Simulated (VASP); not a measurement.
The system is PbS.

```
Pb S
1.0
     0.00000    3.30098    3.30098
     3.30098    0.00000    3.30098
     3.30098    3.30098    0.00000
Pb S
1 1
Direct
  0.00000 0.00000 0.00000
  0.25000 0.25000 0.25000
```

Base run:

| Quantity | Value |
| --- | --- |
| Program | VASP 6.6.1 |
| Functional | r2SCAN |
| Potentials or basis | VASP PAW PBE potentials, release 64 (Pb_d, S) |
| Cutoff | 550 eV |
| k mesh | 4 × 4 × 4 |
| Occupations | gaussian, width 0.01 eV |
| Spin | no spin polarisation |

Its results: band gap on the k mesh 0.95 eV (least direct gap 1.45 eV); pressure 0.0 GPa.

**Question.** The run is repeated on the same cell with these changes: k mesh from 4 × 4 × 4 to 2 × 2 × 2. What comes out?

**Answer.** Band gap on the k mesh 1.47 eV; pressure -1.1 GPa.

Caveats: some runs use coarse meshes; the structure was generated, so it needn't be the stable form of PbS; the PAW data sets were made with another functional, which shifts forces and pressure a little; spin-orbit coupling is left out, which moves the levels of the heavy elements.

A k mesh can miss the band edges.

Run times: of two timed runs behind this (r2SCAN single point; inputs of 2 atoms), the shorter took 24 s of wall time and the longer 33 s, on one MPI rank of Intel Xeon Platinum 8375C (Ice Lake). Launch command: `mpirun -np 1 vasp_std > vasp.out`. The hosts were shared with other jobs, which can slow a run.
